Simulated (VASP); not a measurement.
# LiYP (P-6m2) in VASP: single point with PBE

Aim: the single point of LiYP with PBE.

All numbers are computed with VASP 6.6.1; they aren't measurements. Logs are shortened: lines on timing, memory, paths and dates and some standing lists are left out, and cuts for length are marked.

## (1) The cell of the first run

It takes space group P-6m2 (No. 187, hexagonal). Conventional cell: a = 4.019 Å, b = 4.019 Å, c = 3.885 Å, α = 90.00°, β = 90.00°, γ = 120.00°. Li (site symmetry -6m2) has 3 P at 2.32 Å and 6 Y at 3.03 Å within 3.1 Å. Within 4.1 Å of Y (site symmetry -6m2) lie 6 Li at 3.03 Å and 6 P at 3.03 Å and 8 Y at 3.89 to 4.02 Å. P (site symmetry -6m2) has 3 Li at 2.32 Å and 6 Y at 3.03 Å within 3.1 Å.

## (2) Single point, PBE

Input file INCAR:

```
ALGO = Normal
EDIFF = 1E-6
ENCUT = 750
GGA = PE
GGA_COMPAT = F
ISIF = 2
ISMEAR = 0
LASPH = T
LCHARG = F
LREAL = F
LWAVE = F
NBANDS = 16
NELM = 120
PREC = Accurate
SIGMA = 0.1
```

Input file KPOINTS:

```
k-points
0
Gamma
  6 6 4
```

Input file POSCAR:

```
LiYP
1.0
    4.0188604162      0.0000000000      0.0000000000
   -2.0094302081      3.4804352147      0.0000000000
    0.0000000000      0.0000000000      3.8851196299
Li Y P
1 1 1
Direct
    0.6666666667      0.3333333333      0.5000000000
    0.3333333333      0.6666666667      0.0000000000
    0.0000000000      0.0000000000      0.5000000000
```

Potentials or basis: VASP PAW PBE potentials, release 64 (Li_sv, Y_sv, P).

Launch:

```
> cat potpaw_PBE.64/Li_sv/POTCAR potpaw_PBE.64/Y_sv/POTCAR potpaw_PBE.64/P/POTCAR > POTCAR
> mpirun -np 1 vasp_std > vasp.out
```

OUTCAR:

```text
EDIFF = 1E-6
   ENCUT = 750
   GGA = PE
   ISIF = 2
   ISMEAR = 0
   LASPH = T
   LREAL = F
   NELM = 120
   PREC = Accurate

 ion  position               nearest neighbor table
   1  0.667  0.333  0.500-   3 2.32   3 2.32   3 2.32   2 3.03   2 3.03   2 3.03   2 3.03   2 3.03
                             2 3.03
   2  0.333  0.667  0.000-   3 3.03   3 3.03   1 3.03   1 3.03   1 3.03   1 3.03   3 3.03   3 3.03
                             3 3.03   3 3.03   1 3.03   1 3.03
   3  0.000  0.000  0.500-   1 2.32   1 2.32   1 2.32   2 3.03   2 3.03   2 3.03   2 3.03   2 3.03
                             2 3.03

  LATTYP: Found a hexagonal cell.
 ALAT       =     4.0188604162
 C/A-ratio  =     0.9667217140

  Lattice vectors:

 A1 = (   4.0188604162,   0.0000000000,   0.0000000000)
 A2 = (  -2.0094302081,   3.4804352147,   0.0000000000)
 A3 = (   0.0000000000,   0.0000000000,   3.8851196299)

Analysis of symmetry for initial positions (statically):
=====================================================================
 Subroutine PRICEL returns:
 Original cell was already a primitive cell.

 Routine SETGRP: Setting up the symmetry group for a
 hexagonal supercell.

 Subroutine GETGRP returns: Found 12 space group operations
 (whereof 12 operations were pure point group operations)
 out of a pool of 24 trial point group operations.

The static configuration has the point symmetry D_3h.

Analysis of symmetry for dynamics (positions and initial velocities):
=====================================================================
 Subroutine PRICEL returns:
 Original cell was already a primitive cell.

 Routine SETGRP: Setting up the symmetry group for a
 hexagonal supercell.

 Subroutine GETGRP returns: Found 12 space group operations
 (whereof 12 operations were pure point group operations)
 out of a pool of 24 trial point group operations.

The dynamic configuration has the point symmetry D_3h.

 Subroutine INISYM returns: Found 12 space group operations
 (whereof 12 operations are pure point group operations),
 and found     1 'primitive' translations

----------------------------------------------------------------------------------------

                                     Primitive cell

  volume of cell :      54.3427

  direct lattice vectors                    reciprocal lattice vectors
     4.018860416  0.000000000  0.000000000     0.248826756  0.143660195  0.000000000
    -2.009430208  3.480435215  0.000000000     0.000000000  0.287320389  0.000000000
     0.000000000  0.000000000  3.885119630     0.000000000  0.000000000  0.257392332

  length of vectors
     4.018860416  4.018860416  3.885119630     0.287320389  0.287320389  0.257392332

  position of ions in fractional coordinates (direct lattice)
     0.666666667  0.333333333  0.500000000
     0.333333333  0.666666667  0.000000000
     0.000000000  0.000000000  0.500000000

  ion indices of the primitive-cell ions
   primitive index   ion index
                 1           1
                 2           2
                 3           3

----------------------------------------------------------------------------------------

 KPOINTS: k-points

Automatic generation of k-mesh.
 Grid dimensions read from file:
 generate k-points for:    6    6    4

 Generating k-lattice:

  Cartesian coordinates                     Fractional coordinates (reciprocal lattice)
     0.041471126  0.023943366  0.000000000     0.166666667  0.000000000  0.000000000
     0.000000000  0.047886732  0.000000000     0.000000000  0.166666667  0.000000000
     0.000000000  0.000000000  0.064348083     0.000000000  0.000000000  0.250000000

  Length of vectors
     0.047886732  0.047886732  0.064348083

  Shift w.r.t. Gamma in fractional coordinates (k-lattice)
     0.000000000  0.000000000  0.000000000

 Subroutine IBZKPT returns following result:
 ===========================================

 Found     21 irreducible k-points:

 Following reciprocal coordinates:
            Coordinates               Weight
  0.000000  0.000000  0.000000      1.000000
  0.166667 -0.000000  0.000000      6.000000
  0.333333  0.000000  0.000000      6.000000
  0.500000  0.000000  0.000000      3.000000
  0.166667  0.166667  0.000000      6.000000
  0.333333  0.166667  0.000000     12.000000
[... 13 lines left out ...]
  0.333333  0.166667  0.500000     12.000000
  0.333333  0.333333  0.500000      2.000000
   k-points           NKPTS =     21   k-points in BZ     NKDIM =     21   number of bands    NBANDS=     16
   number of dos      NEDOS =    301   number of ions     NIONS =      3
   total plane-waves  NPLWV =  46656
   dimension x,y,z NGX =    36 NGY =   36 NGZ =   36
   dimension x,y,z NGXF=    72 NGYF=   72 NGZF=   72
   ions per type =               1   1   1
   NGX,Y,Z   is equivalent  to a cutoff of  14.89, 14.89, 15.40 a.u.
   NGXF,Y,Z  is equivalent  to a cutoff of  29.78, 29.78, 30.81 a.u.
 SYSTEM =  unknown system
   PREC   = accura    normal or accurate (medium, high low for compatibility)
   ISTART =      0    job   : 0-new  1-cont  2-samecut
   ICHARG =      2    charge: 1-file 2-atom 10-const
   ISPIN  =      1    spin polarized calculation?
   LNONCOLLINEAR =      F non collinear calculations
   LSORBIT =      F    spin-orbit coupling
   LASPH  =      T    aspherical Exc in radial PAW
   ENCUT  =  750.0 eV  55.12 Ry    7.42 a.u.   8.97  8.97  8.68*2*pi/ulx,y,z
   NELM   =    120;   NELMIN=  2; NELMDL= -5     # of ELM steps
   EDIFF  = 0.1E-05   stopping-criterion for ELM
   LREAL  =      F    real-space projection
   EDIFFG = 0.1E-04   stopping-criterion for IOM
   NSW    =      0    number of steps for IOM
   IBRION =     -1    ionic relax: 0-MD 1-quasi-New 2-CG
   NFREE  =      0    steps in history (QN), initial steepest desc. (CG)
   ISIF   =      2    stress and relaxation
   ISYM   =      2    0-nonsym 1-usesym 2-fastsym
   POTIM  = 0.5000    time-step for ionic-motion
   TEBEG  =    0.0;   TEEND  =   0.0 temperature during run
   PSTRESS=    0.0 pullay stress
   NELECT =      19.0000    total number of electrons
   NUPDOWN=      -1.0000    fix difference up-down
   EMIN   =  10.00;   EMAX   =-10.00  energy-range for DOS
   EFERMI =   0.00;   METHOD = LEGACY
   ISMEAR =     0;   SIGMA  =   0.10  broadening in eV -4-tet -1-fermi 0-gaus
   EFERMI_NEDOS =   21; number of points for ismear=-14 and -15
   IALGO  =     38    algorithm
   IMIX   =      4    mixing-type and parameters
     AMIX     =   0.40;   BMIX     =  1.00
     AMIX_MAG =   1.60;   BMIX_MAG =  1.00
  volume/ion in A,a.u.               =      18.11       122.24
  Fermi-wavevector in a.u.,A,eV,Ry     =   1.153309  2.179438 18.097409  1.330122
  Thomas-Fermi vector in A             =   2.289954
   LORBIT       =      0    0 simple, 1 ext, 2 COOP (PROOUT), +10 PAW based schemes
   GGA     = PE    functional components
   LHFCALC =     F    Hartree Fock is set to
   AEXX    =    0.0000 exact exchange contribution
   IVDW    =     0    specifies the selected vdW correction
   LEPSILON=     F    determine dielectric tensor
   LRPA    =     F    only Hartree local field effects (RPA)
 non-spin polarized calculation
 Gauss-broadening in eV      SIGMA  =   0.10
  energy-cutoff  :      750.00
  volume of cell :       54.34
 maximum number of plane-waves:      2567
 NGX is ok and might be reduce to    36

 number of electron      18.9999999 magnetization

 Free energy of the ion-electron system (eV)
  ---------------------------------------------------
  ext. energy  EPLUGINS =         0.00000000
  ---------------------------------------------------
  free energy    TOTEN  =       -16.79962823 eV

  energy without entropy =      -16.78469925  energy(sigma->0) =      -16.79216374

 E-fermi :   4.8707     XC(G=0): -10.0356

 val. band max:        4.8144506381   @ k =   0.3333   0.0000   0.2500
 cond. band min:       4.8857741809   @ k =   0.3333   0.1667   0.2500
 fundamental gap:      0.0713235427
 Fermi energy:         4.8706815613

 k-point     1 :       0.0000    0.0000    0.0000
  band No.  band energies     occupation
      1     -40.4463      2.00000
      2     -37.8006      2.00000
      3     -17.7666      2.00000
      4     -17.7219      2.00000
      5     -17.7219      2.00000
      6      -5.8373      2.00000
[... 8 lines left out ...]
     15       8.1222      0.00000
     16      10.5004      0.00000

 k-point     2 :       0.1667   -0.0000    0.0000
  band No.  band energies     occupation
      1     -40.4459      2.00000
      2     -37.7983      2.00000
      3     -17.7646      2.00000
      4     -17.7606      2.00000
      5     -17.7317      2.00000
      6      -5.6530      2.00000
[... 8 lines left out ...]
     15       8.4194      0.00000
     16      11.2714      0.00000

 k-point     3 :       0.3333    0.0000    0.0000
  band No.  band energies     occupation
      1     -40.4451      2.00000
      2     -37.7937      2.00000
      3     -17.8484      2.00000
      4     -17.7513      2.00000
      5     -17.7487      2.00000
      6      -5.2408      2.00000
[... 8 lines left out ...]
     15       9.0808      0.00000
     16      11.9057      0.00000

 k-point     4 :       0.5000    0.0000    0.0000
  band No.  band energies     occupation
      1     -40.4447      2.00000
      2     -37.7915      2.00000
      3     -17.8895      2.00000
      4     -17.7610      2.00000
      5     -17.7427      2.00000
      6      -5.0031      2.00000
[... 8 lines left out ...]
     15       8.8614      0.00000
     16      10.8802      0.00000
[... 267 lines left out ...]
 k-point    19 :       0.1667    0.1667    0.5000
  band No.  band energies     occupation
      1     -40.4445      2.00000
      2     -37.7871      2.00000
      3     -17.9170      2.00000
      4     -17.7953      2.00000
      5     -17.7356      2.00000
      6      -4.8246      2.00000
[... 8 lines left out ...]
     15      10.9309      0.00000
     16      11.2313      0.00000

 k-point    20 :       0.3333    0.1667    0.5000
  band No.  band energies     occupation
      1     -40.4441      2.00000
      2     -37.7833      2.00000
      3     -17.9018      2.00000
      4     -17.8401      2.00000
      5     -17.7618      2.00000
      6      -4.8071      2.00000
[... 8 lines left out ...]
     15      10.1844      0.00000
     16      11.0506      0.00000

 k-point    21 :       0.3333    0.3333    0.5000
  band No.  band energies     occupation
      1     -40.4440      2.00000
      2     -37.7821      2.00000
      3     -17.8967      2.00000
      4     -17.8163      2.00000
      5     -17.8096      2.00000
      6      -4.7997      2.00000
[... 8 lines left out ...]
     15       9.9733      0.00000
     16      11.0139      0.00000

------------------------ aborting loop because EDIFF is reached ----------------------------------------

  FORCE on cell =-STRESS in cart. coord.  units (eV):
  Direction    XX          YY          ZZ          XY          YZ          ZX
  --------------------------------------------------------------------------------------
  -------------------------------------------------------------------------------------
  Total       -0.0197864     -0.0197864     -0.0382872      0.0000000      0.0000000     -0.0000000
  in kB       -0.5833605     -0.5833605     -1.1288168      0.0000000      0.0000000     -0.0000000
  external PRESSURE =      -0.7651793 kB  Pullay stress =       0.0000000 kB

 VOLUME and BASIS-vectors are now :
 -----------------------------------------------------------------------------
  energy-cutoff  :      750.00
  volume of cell :       54.34
      direct lattice vectors                 reciprocal lattice vectors
     4.018860416  0.000000000  0.000000000     0.248826756  0.143660195  0.000000000
    -2.009430208  3.480435215  0.000000000     0.000000000  0.287320389  0.000000000
     0.000000000  0.000000000  3.885119630     0.000000000  0.000000000  0.257392332

 POSITION                                       TOTAL-FORCE (eV/Angst)
 -----------------------------------------------------------------------------------
      2.00943      1.16015      1.94256         0.000000      0.000000      0.000000
     -0.00000      2.32029      0.00000         0.000000      0.000000      0.000000
      0.00000      0.00000      1.94256        -0.000000      0.000000      0.000000
 -----------------------------------------------------------------------------------
    total drift:                               -0.000000      0.000000     -0.000000

  FREE ENERGIE OF THE ION-ELECTRON SYSTEM (eV)
  ---------------------------------------------------
  free  energy   TOTEN  =       -16.7996282255 eV

  energy  without entropy=      -16.7846992459  energy(sigma->0) =      -16.79216374
```

Wall time 19 s (1 thread of Intel Xeon 8481C, shared host); peak memory 0.24 GiB.

Results:

* Free energy: -16.7996 eV
* Pressure: -0.1 GPa
* Band gap on the k mesh: zero (an odd number of electrons rules out a gap without spin polarisation)

Caveat: the k points lie up to 0.40 Å⁻¹ apart, too coarse for converged energies and pressures of a metal.

The gap in the log of VASP goes by the Fermi energy; the results here count the filled bands.